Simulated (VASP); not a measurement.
A run of VASP 6.6.1 is set up as follows.

The input INCAR:

```
ALGO = Fast
EDIFF = 1E-6
ENCUT = 520
GGA = PE
ISIF = 2
ISMEAR = 0
LASPH = True
LCHARG = True
LELF = True
LREAL = False
LVHAR = True
LWAVE = False
NBANDS = 18
NELM = 80
PREC = Accurate
SIGMA = 0.15
```

File KPOINTS:

```
k-points
0
Gamma
  20 20 12
```

Contents of POSCAR:

```
Cu
1.0
   -1.4732621048      1.4732621048      1.3819816208
    1.4732621048     -1.4732621048      1.3819816208
    2.9465242096      2.9465242096      0.0000000000
Cu
2
Direct
    0.0703861242     -0.0703861242      0.0000000000
    0.4296138758      0.5703861242      0.5000000000
```

Potentials or basis: VASP PAW PBE potentials, release 64 (Cu).

The run is started by

```sh
$ cat potpaw_PBE.64/Cu/POTCAR > POTCAR
$ mpirun -np 1 vasp_std > vasp.out
```

(1) Predict the band gap on the k mesh.

(2) What does it give for the largest force?

## Answers

(1) zero (bands 11 and 12 overlap by 5.87 eV).

(2) 0.099 eV/Å.

Caveat: the cell differs from its parent crystal (atoms displaced along a vibrational mode).

The PBE single point behind this (2 atoms in its input) took 4.1 min of wall time on one MPI rank of AMD EPYC 7R13 (Zen 3). The host was shared with other jobs, which can slow a run.
